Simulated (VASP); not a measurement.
# Ge (I4_1/amd) in VASP: single point with r2SCAN

Aim: the single point of Ge with r2SCAN.

Program: VASP 6.6.1. These are calculated values, not measurements. Logs are shortened: lines on timing, memory, paths and dates and some standing lists are left out, and cuts for length are marked.

### 1 The cell of the first run

Symmetry: I4_1/amd, No. 141, tetragonal system. The conventional cell has a = 4.012 Å, b = 4.012 Å, c = 5.504 Å, α = 90.00°, β = 90.00°, γ = 90.00°. Ge (site symmetry -4m2) has 4 Ge at 2.43 Å within 3.2 Å.

### 2 Single point, r2SCAN, non-collinear spin, zero start, spin-orbit coupling (uniaxial z strain -3.0%)

POSCAR

```
Ge
1.0
    0.0000000000      2.8368735121      2.7517673067
    2.8368735121      0.0000000000      2.7517673067
    2.8368735121      2.8368735121      0.0000000000
Ge
2
Direct
    0.0000000000      0.0000000000      0.0000000000
    0.2500000000      0.2500000000      0.2500000000
```

INCAR.step1

```
SYSTEM = Ge
ALGO     = Normal         ! electronic algorithm
EDIFF    = 1E-4           ! SCF threshold, eV
ENCUT    = 520            ! plane-wave cutoff, eV
GGA      = PE             ! functional
GGA_COMPAT= .False.      
ISMEAR   = -1             ! smearing method
LASPH    = .True.         ! aspherical terms in the spheres
LCHARG   = .False.        ! write CHGCAR
LNONCOLLINEAR= .True.         ! non-collinear magnetism
LREAL    = .False.        ! projectors in reciprocal space
LSORBIT  = .True.         ! spin-orbit coupling
LWAVE    = .True.         ! write WAVECAR
MAGMOM   = 0 0 0 0 0 0    ! initial moments
NBANDS   = 40             ! bands
NELM     = 150            ! most SCF steps
PREC     = Accurate       ! precision mode
SIGMA    = 0.02           ! smearing width, eV
```

INCAR.step2

```
SYSTEM = Ge
ALGO     = Normal         ! electronic algorithm
EDIFF    = 1E-7           ! SCF threshold, eV
ENCUT    = 520            ! plane-wave cutoff, eV
GGA_COMPAT= .False.      
ISIF     = 2              ! what is computed and relaxed
ISMEAR   = -1             ! smearing method
ISTART   = 1            
LASPH    = .True.         ! aspherical terms in the spheres
LCHARG   = .False.        ! write CHGCAR
LMIXTAU  = .True.       
LNONCOLLINEAR= .True.         ! non-collinear magnetism
LORBIT   = 11             ! projections on sites
LORBMOM  = .True.       
LREAL    = .False.        ! projectors in reciprocal space
LSORBIT  = .True.         ! spin-orbit coupling
LWAVE    = .False.        ! write WAVECAR
MAGMOM   = 0 0 0 0 0 0    ! initial moments
METAGGA  = R2SCAN         ! meta-GGA
NBANDS   = 40             ! bands
NELM     = 150            ! most SCF steps
PREC     = Accurate       ! precision mode
SIGMA    = 0.02           ! smearing width, eV
```

KPOINTS

```
k-points
0
Gamma
  8 8 8
  0 0 0
```

Potentials or basis: VASP PAW PBE potentials, release 64 (Ge_d).

Command:

```sh
> cat potpaw_PBE.64/Ge_d/POTCAR > POTCAR
> cp INCAR.step1 INCAR
> mpirun -np 1 vasp_ncl > vasp.out
> cp INCAR.step2 INCAR
> mpirun -np 1 vasp_ncl > vasp.out
```

OUTCAR:

```text
SYSTEM = Ge
   EDIFF = 1E-7
   ENCUT = 520
   ISIF = 2
   ISMEAR = -1
   ISTART = 1
   LASPH = .True.
   LNONCOLLINEAR = .True.
   LORBIT = 11
   LREAL = .False.
   LSORBIT = .True.
   METAGGA = R2SCAN
   NELM = 150
   PREC = Accurate

 ion  position               nearest neighbor table
   1  0.000  0.000  0.000-   2 2.43   2 2.43   2 2.43   2 2.43
   2  0.250  0.250  0.250-   1 2.43   1 2.43   1 2.43   1 2.43

  LATTYP: Found a body centered tetragonal cell.
 ALAT       =     4.0119449955
 C/A-ratio  =     1.3717871555

  Lattice vectors:

 A1 = (   0.0000000000,  -2.8368735121,  -2.7517673067)
 A2 = (   0.0000000000,   2.8368735121,  -2.7517673067)
 A3 = (   2.8368735121,   0.0000000000,   2.7517673067)

Analysis of symmetry for initial positions (statically):
=====================================================================
 Subroutine PRICEL returns:
 Original cell was already a primitive cell.

 Routine SETGRP: Setting up the symmetry group for a
 body centered tetragonal supercell.

 Subroutine GETGRP returns: Found 16 space group operations
 (whereof  8 operations were pure point group operations)
 out of a pool of 16 trial point group operations.

The static configuration has the point symmetry D_2d.
 The point group associated with its full space group is D_4h.

Analysis of symmetry for dynamics (positions and initial velocities):
=====================================================================
 Subroutine PRICEL returns:
 Original cell was already a primitive cell.

 Routine SETGRP: Setting up the symmetry group for a
 body centered tetragonal supercell.

 Subroutine GETGRP returns: Found 16 space group operations
 (whereof  8 operations were pure point group operations)
 out of a pool of 16 trial point group operations.

The dynamic configuration has the point symmetry D_2d.
 The point group associated with its full space group is D_4h.

Analysis of structural, dynamic, and magnetic symmetry:
=====================================================================
 Subroutine PRICEL returns:
 Original cell was already a primitive cell.

 Routine SETGRP: Setting up the symmetry group for a
 body centered tetragonal supercell.

 Subroutine GETGRP returns: Found 16 space group operations
 (whereof  8 operations were pure point group operations)
 out of a pool of 16 trial point group operations.

The overall configuration has the point symmetry D_2d.
 The point group associated with its full space group is D_4h.

 Subroutine INISYM returns: Found 16 space group operations
 (whereof  8 operations are pure point group operations),
 and found     1 'primitive' translations

----------------------------------------------------------------------------------------

                                     Primitive cell

  volume of cell :      44.2916

  direct lattice vectors                    reciprocal lattice vectors
     0.000000000  2.836873512  2.751767307    -0.176250368  0.176250368  0.181701410
     2.836873512  0.000000000  2.751767307     0.176250368 -0.176250368  0.181701410
     2.836873512  2.836873512  0.000000000     0.176250368  0.176250368 -0.181701410

  length of vectors
     3.952224011  3.952224011  4.011944996     0.308453865  0.308453865  0.308453865

  position of ions in fractional coordinates (direct lattice)
     0.000000000  0.000000000  0.000000000
     0.250000000  0.250000000  0.250000000

  ion indices of the primitive-cell ions
   primitive index   ion index
                 1           1
                 2           2

----------------------------------------------------------------------------------------

 KPOINTS: k-points

Automatic generation of k-mesh.
 Grid dimensions read from file:
 generate k-points for:    8    8    8

 Generating k-lattice:

  Cartesian coordinates                     Fractional coordinates (reciprocal lattice)
    -0.022031296  0.022031296  0.022712676     0.125000000  0.000000000  0.000000000
     0.022031296 -0.022031296  0.022712676     0.000000000  0.125000000  0.000000000
     0.022031296  0.022031296 -0.022712676     0.000000000  0.000000000  0.125000000

  Length of vectors
     0.038556733  0.038556733  0.038556733

  Shift w.r.t. Gamma in fractional coordinates (k-lattice)
     0.000000000  0.000000000  0.000000000
[... 70 lines left out ...]
     AMIX     =   0.40;   BMIX     =  1.00
     AMIX_MAG =   1.60;   BMIX_MAG =  1.00
  volume/ion in A,a.u.               =      22.15       149.45
  Fermi-wavevector in a.u.,A,eV,Ry     =   1.405034  2.655130 26.859556  1.974122
  Thomas-Fermi vector in A             =   2.527536
   LORBIT       =     11    0 simple, 1 ext, 2 COOP (PROOUT), +10 PAW based schemes
   METAGGA = R2SCAN    functional components
   LHFCALC =     F    Hartree Fock is set to
   AEXX    =    0.0000 exact exchange contribution
   IVDW    =     0    specifies the selected vdW correction
   LEPSILON=     F    determine dielectric tensor
   LRPA    =     F    only Hartree local field effects (RPA)
  energy-cutoff  :      520.00
  volume of cell :       44.29
 maximum number of plane-waves:      2438
 NGX is ok and might be reduce to    30

 number of electron      28.0000017 magnetization      -0.0000000      0.0000000     -0.0000000

 number of electron      28.0000017 magnetization       0.0000000     -0.0000000      0.0000000

 Free energy of the ion-electron system (eV)
  ---------------------------------------------------
  ext. energy  EPLUGINS =         0.00000000
  ---------------------------------------------------
  free energy    TOTEN  =       -27.73528746 eV

  energy without entropy =      -27.73528542  energy(sigma->0) =      -27.73528644

 E-fermi :   5.3624     XC(G=0): -10.9345

 val. band max:        5.2335345388   @ k =   0.0000   0.0000   0.0000
 cond. band min:       5.5199123901   @ k =   0.5000  -0.0000   0.0000
 fundamental gap:      0.2863778513
 Fermi energy:         5.3623864807

 k-point     1 :       0.0000    0.0000    0.0000
  band No.  band energies     occupation
      1     -20.7701      1.00000
      2     -20.7701      1.00000
      3     -20.7672      1.00000
      4     -20.7672      1.00000
      5     -20.7007      1.00000
      6     -20.7007      1.00000
[... 1021 lines left out ...]
     39      15.0461      0.00000
     40      15.0461      0.00000

 [... further k-points ...]
[... 5 lines left out ...]
  --------------------------------------------------------------------------------------
  -------------------------------------------------------------------------------------
  Total        0.4313490      0.4313490      1.1100379      0.0000000      0.0000000      0.0000000
  in kB       15.6033445     15.6033445     40.1538098      0.0000000      0.0000000      0.0000000
  external PRESSURE =      23.7868329 kB  Pullay stress =       0.0000000 kB

 VOLUME and BASIS-vectors are now :
 -----------------------------------------------------------------------------
  energy-cutoff  :      520.00
  volume of cell :       44.29
      direct lattice vectors                 reciprocal lattice vectors
     0.000000000  2.836873512  2.751767307    -0.176250368  0.176250368  0.181701410
     2.836873512  0.000000000  2.751767307     0.176250368 -0.176250368  0.181701410
     2.836873512  2.836873512  0.000000000     0.176250368  0.176250368 -0.181701410

 POSITION                                       TOTAL-FORCE (eV/Angst)
 -----------------------------------------------------------------------------------
      0.00000      0.00000      0.00000        -0.000000     -0.000000     -0.000000
      1.41844      1.41844      1.37588         0.000000      0.000000      0.000000
 -----------------------------------------------------------------------------------
    total drift:                                0.000000      0.000000      0.000000

  FREE ENERGIE OF THE ION-ELECTRON SYSTEM (eV)
  ---------------------------------------------------
  free  energy   TOTEN  =       -27.7352874603 eV

  energy  without entropy=      -27.7352854180  energy(sigma->0) =      -27.73528644

 orbital moment (x)

 # of ion     p       d       tot
 ----------------------------------------
  1         0.000  -0.000   0.000
  2        -0.000   0.000  -0.000
 ----------------------------------------
           -0.000   0.000  -0.000

 orbital moment (y)

 # of ion     p       d       tot
 ----------------------------------------
  1         0.000   0.000   0.000
  2         0.000  -0.000  -0.000
 ----------------------------------------
            0.000   0.000   0.000

 orbital moment (z)

 # of ion     p       d       tot
 ----------------------------------------
  1         0.000   0.000   0.000
  2         0.000   0.000   0.000
 ----------------------------------------
            0.000   0.000   0.000

 Spin-Orbit-Coupling matrix elements

 Ion:    1  E_soc:     -0.0173700
 l=   1
     0.0000000    -0.0019765    -0.0019545
    -0.0019765     0.0000000    -0.0019765
    -0.0019545    -0.0019765     0.0000000
 l=   2
     0.0000000    -0.0001859     0.0000000    -0.0001859    -0.0007396
    -0.0001859     0.0000000    -0.0005550    -0.0001858    -0.0001851
     0.0000000    -0.0005550     0.0000000    -0.0005550     0.0000000
    -0.0001859    -0.0001858    -0.0005550     0.0000000    -0.0001851
    -0.0007396    -0.0001851     0.0000000    -0.0001851     0.0000000
 l=   3
     0.0000000     0.0000000     0.0000000     0.0000000     0.0000000     0.0000000     0.0000000
     0.0000000     0.0000000     0.0000000     0.0000000     0.0000000     0.0000000     0.0000000
     0.0000000     0.0000000     0.0000000     0.0000000     0.0000000     0.0000000     0.0000000
     0.0000000     0.0000000     0.0000000     0.0000000     0.0000000     0.0000000     0.0000000
     0.0000000     0.0000000     0.0000000     0.0000000     0.0000000     0.0000000     0.0000000
     0.0000000     0.0000000     0.0000000     0.0000000     0.0000000     0.0000000     0.0000000
     0.0000000     0.0000000     0.0000000     0.0000000     0.0000000     0.0000000     0.0000000

 Ion:    2  E_soc:     -0.0173700
 l=   1
     0.0000000    -0.0019765    -0.0019545
    -0.0019765     0.0000000    -0.0019765
    -0.0019545    -0.0019765     0.0000000
 l=   2
     0.0000000    -0.0001859     0.0000000    -0.0001859    -0.0007396
    -0.0001859     0.0000000    -0.0005550    -0.0001858    -0.0001851
     0.0000000    -0.0005550     0.0000000    -0.0005550     0.0000000
    -0.0001859    -0.0001858    -0.0005550     0.0000000    -0.0001851
    -0.0007396    -0.0001851     0.0000000    -0.0001851     0.0000000
 l=   3
     0.0000000     0.0000000     0.0000000     0.0000000     0.0000000     0.0000000     0.0000000
     0.0000000     0.0000000     0.0000000     0.0000000     0.0000000     0.0000000     0.0000000
     0.0000000     0.0000000     0.0000000     0.0000000     0.0000000     0.0000000     0.0000000
     0.0000000     0.0000000     0.0000000     0.0000000     0.0000000     0.0000000     0.0000000
     0.0000000     0.0000000     0.0000000     0.0000000     0.0000000     0.0000000     0.0000000
     0.0000000     0.0000000     0.0000000     0.0000000     0.0000000     0.0000000     0.0000000
     0.0000000     0.0000000     0.0000000     0.0000000     0.0000000     0.0000000     0.0000000

 total charge

# of ion       s       p       d       tot
------------------------------------------
    1        1.101   1.317  10.027  12.444
    2        1.101   1.317  10.027  12.444
--------------------------------------------------
tot          2.201   2.634  20.053  24.888

 magnetization (x)

# of ion       s       p       d       tot
------------------------------------------
    1       -0.000   0.000   0.000  -0.000
    2       -0.000  -0.000   0.000  -0.000
--------------------------------------------------
tot         -0.000   0.000   0.000  -0.000

 magnetization (y)

# of ion       s       p       d       tot
------------------------------------------
    1        0.000   0.000   0.000   0.000
    2        0.000   0.000   0.000   0.000
--------------------------------------------------
tot          0.000   0.000   0.000   0.000

 magnetization (z)

# of ion       s       p       d       tot
------------------------------------------
    1        0.000  -0.000   0.000  -0.000
    2        0.000  -0.000   0.000  -0.000
--------------------------------------------------
tot          0.000  -0.000   0.000  -0.000
```

Wall time 29 min (1 thread of AMD EPYC (Zen 3), shared host); peak memory 0.37 GiB.

Results:

- Free energy: -27.7353 eV
- Pressure: 2.4 GPa
- Net moment: 0.00 μB per cell
- Valence electrons inside the program's atomic spheres: Ge 12.44

Moments on the atoms (μB; x, y, z):
```
Ge  0.00 0.00 0.00
Ge  0.00 0.00 0.00
```

Caveat: the cell differs from its parent crystal (uniaxial z strain -3.0%); the PAW data sets were made with another functional, which shifts forces and pressure a little.
